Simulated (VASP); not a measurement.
A run of VASP 6.6.1:

The input INCAR:

```
ALGO = Normal
EDIFF = 1E-6
ENCUT = 600
GGA = PE
GGA_COMPAT = F
ISIF = 2
ISMEAR = 0
ISPIN = 2
LASPH = T
LCHARG = F
LMAXMIX = 4
LORBIT = 11
LREAL = F
LWAVE = F
MAGMOM = 0.2 0.2
NBANDS = 21
NELM = 200
PREC = Accurate
SIGMA = 0.1
```

The input KPOINTS:

```
k-points
0
Gamma
  12 12 12
```

The input POSCAR:

```
Ni
1.0
    1.2804839901      0.7392877764      4.1885837494
   -1.2804839901      0.7392877764      4.1885837494
    0.0000000000     -1.4785755527      4.1885837494
Ni
2
Direct
    0.7473725518      0.7473725518      0.7473725518
    0.2526274482      0.2526274482      0.2526274482
```

Potentials or basis: VASP PAW PBE potentials, release 64 (Ni).

The run is started by

```bash
$ cat potpaw_PBE.64/Ni/POTCAR > POTCAR
$ mpirun -np 1 vasp_std > vasp.out
```

Hardware: 1 thread of Oxide Virtual Turin-like Processor, with other jobs on the host.

Problem. Estimate the wall time of this run.

Solution. It took 16 min on 1 thread of Oxide Virtual Turin-like Processor (shared host), peak memory 0.31 GiB. Counts: scf iterations 13, k points 189.
